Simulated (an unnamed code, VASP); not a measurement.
## AlGa3P4 in VASP and in the unnamed code

Contents of POSCAR:

```
AlGa3P4
1.0
    3.8623011466      0.0000000000      0.0000000000
    0.0000000000      3.8602667488      5.4550963236
    0.0000000000     -3.8602667488      5.4550963236
Al Ga P
1 3 4
Direct
    0.0000000000      0.0002908353      0.0002908353
    0.5000000000      0.0001822134      0.4998444590
    0.5000000000      0.4998444590      0.0001822134
    0.0000000000      0.4998093650      0.4998093650
    0.5000000000      0.1249603743      0.1249603743
    0.0000000000      0.1248942270      0.6250830397
    0.0000000000      0.6250830397      0.1248942270
    0.5000000000      0.6249354861      0.6249354861
```

Contents of INCAR.step1:

```
SYSTEM = AlGa3P4
ALGO     = Normal         ! electronic algorithm
EDIFF    = 1E-5           ! SCF threshold, eV
ENCUT    = 520            ! plane-wave cutoff, eV
GGA      = PE             ! functional
ISIF     = 2              ! what is computed and relaxed
ISMEAR   = 0              ! smearing method
KPAR     = 4            
LASPH    = .TRUE.         ! aspherical terms in the spheres
LCHARG   = .FALSE.        ! write CHGCAR
LREAL    = .FALSE.        ! projectors in reciprocal space
LWAVE    = .TRUE.         ! write WAVECAR
NBANDS   = 41             ! bands
NELM     = 100            ! most SCF steps
PREC     = Accurate       ! precision mode
SIGMA    = 0.01           ! smearing width, eV
```

The input INCAR.step2:

```
SYSTEM = AlGa3P4
ALGO     = Normal         ! electronic algorithm
EDIFF    = 1E-7           ! SCF threshold, eV
ENCUT    = 520            ! plane-wave cutoff, eV
GGA      = PE             ! functional
HFSCREEN = 0.2079         ! screening, 1/A
ISIF     = 2              ! what is computed and relaxed
ISMEAR   = 0              ! smearing method
ISTART   = 1            
KPAR     = 4            
LASPH    = .TRUE.         ! aspherical terms in the spheres
LCHARG   = .FALSE.        ! write CHGCAR
LHFCALC  = .TRUE.         ! exact exchange
LREAL    = .FALSE.        ! projectors in reciprocal space
LWAVE    = .FALSE.        ! write WAVECAR
NBANDS   = 41             ! bands
NELM     = 100            ! most SCF steps
PREC     = Accurate       ! precision mode
PRECFOCK = Fast         
SIGMA    = 0.01           ! smearing width, eV
```

Contents of KPOINTS:

```
k-points
0
G
  4 2 2
  0 0 0
```

Input for the unnamed code:

```yaml
crystal:
  lattice:
    - [3.8623011466, 0.0, 0.0]
    - [0.0, 3.8602667488, 5.4550963236]
    - [0.0, -3.8602667488, 5.4550963236]
  atoms:
    - { symbol: Al, position: [0.0, 0.0002908353, 0.0002908353] }
    - { symbol: Ga, position: [0.5, 0.0001822134, 0.499844459] }
    - { symbol: Ga, position: [0.5, 0.499844459, 0.0001822134] }
    - { symbol: Ga, position: [0.0, 0.499809365, 0.499809365] }
    - { symbol: P, position: [0.5, 0.1249603743, 0.1249603743] }
    - { symbol: P, position: [0.0, 0.124894227, 0.6250830397] }
    - { symbol: P, position: [0.0, 0.6250830397, 0.124894227] }
    - { symbol: P, position: [0.5, 0.6249354861, 0.6249354861] }
kpoints:
  mp_grid: { grid: [4, 2, 2] }
  band_path:
    path:
      - [0.0, 0.0, 0.0]
      - [0.0, 0.5, 0.5]
      - [0.0, 0.6248099556, 0.3751900444]
      - [0.0, 0.3751900444, -0.3751900444]
      - [0.5, 0.0, 0.0]
      - [0.5, 0.3751900444, -0.3751900444]
      - [0.5, 0.6248099556, 0.3751900444]
      - [0.5, 0.5, 0.5]
      - [0.0, 0.5, 0.0]
    npoints: 1
hamiltonian:
  xc: hse06
scf:
  occupations: { method: fixed }
  n_extra_bands: 6
output:
  forces: true
  stress: true
  eigenvalues: true
  write_density: true
  write_potential: true
  elf: true
  volumetric_format: npy
```

Alike in both runs: task single point; functional HSE06; k mesh 4 × 2 × 2; no spin polarisation.

|  | VASP | unnamed code |
| --- | --- | --- |
| version | VASP 6.6.1 | unnamed code |
| potentials or method | VASP PAW PBE potentials, release 64 (Al, Ga_d, P) | plane waves, PAW |
| plane-wave cutoff (eV) | 520 | 420 |
| occupations | gaussian, width 0.01 eV | fixed |
| valence electrons in the cell | 62 | 62 |

|  | VASP | unnamed code | unnamed code less VASP |
| --- | --- | --- | --- |
| gap on the k mesh at the Fermi level (eV) | 2.27 | 2.26 | -0.004 |
| pressure (GPa) | 0.3 | 0.5 | +0.21 |
| traceless stress, the component that is largest in VASP (GPa) | -0.51 | -0.51 | +0.005 |
| rms of the force components (eV/Å) | 0.026 | 0.026 | -0.0003 |

Atom by atom the forces differ by 0.000 eV/Å (rms over components). The unnamed code's warnings: stress exchange threshold loose, stress scf threshold loose.

The k mesh is coarse, so the values compare programs but aren't converged.

How long it took:

- unnamed code: 52 s of wall time on 4 threads of an Intel Xeon at 2.6 GHz (Ice Lake), started by `dft run input.yaml --threads 4 --pin off --max-ram 6451MiB --backend cpu --events-out ev --progress --plain --runs-dir out`.

Each time is that of a single run on a shared host, so it is rough. A run may also have computed things that aren't shown. The unnamed code was a development build.
